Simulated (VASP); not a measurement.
**As2Pb3 (an interface model): single point with LDA**

The system is As2Pb3 (an interface model).

```
Pb As
1.0
     3.51290    0.00000    0.00000
    -1.75645    3.04226    0.00000
     0.00000    0.00000   23.73737
Pb As
3 2
Direct
  0.00000 0.00000 0.29489
  0.66667 0.33333 0.40513
  0.33333 0.66667 0.52167
  0.33333 0.66667 0.65088
  0.00000 0.00000 0.70881
```

```yaml
Program: VASP 6.6.1
Task: single point
Functional: LDA
Potentials_or_basis: VASP PAW LDA potentials, release 64 (Pb_d, As)
Cutoff: 400 eV
k_mesh: 8 × 8 × 1
Occupations: methfessel-paxton, width 0.1 eV
Spin: no spin polarisation
Dipole_correction: yes
Further_INCAR_settings: ALGO = Normal; EDIFF = 1e-06; NBANDS = 34; NELMDL = -8
```

```
Largest force          : 0.120 eV/Å
Band gap on the k mesh : zero (bands 26 and 27 overlap by 2.50 eV)
```

Forces in eV/Å, atoms in the order of the input:
```
Pb   0.000  0.000 -0.010
Pb   0.000  0.000  0.003
Pb   0.000  0.000  0.005
As   0.000  0.000 -0.119
As   0.000  0.000  0.120
```

Levels at points of the mesh, in eV from the Fermi level:
| k point | band 22 | band 23 | band 24 | band 25 | band 26 | band 27 | band 28 | band 29 | band 30 | band 31 |
| --- | --- | --- | --- | --- | --- | --- | --- | --- | --- | --- |
| (0.00, 0.00, 0.00) | -2.03 | -1.38 | -1.38 | 0.16 | 1.24 | 2.18 | 2.18 | 3.17 | 3.84 | 4.41 |
| (0.50, 0.00, 0.00) | -4.16 | -3.43 | -3.41 | -2.82 | -2.48 | 0.18 | 0.79 | 1.35 | 1.83 | 2.11 |

Run time: 120 s on 1 thread of Intel Xeon 8481C, on a shared host, peak memory 0.25 GiB.

Caveat: spin-orbit coupling is left out, which moves the levels of the heavy elements.
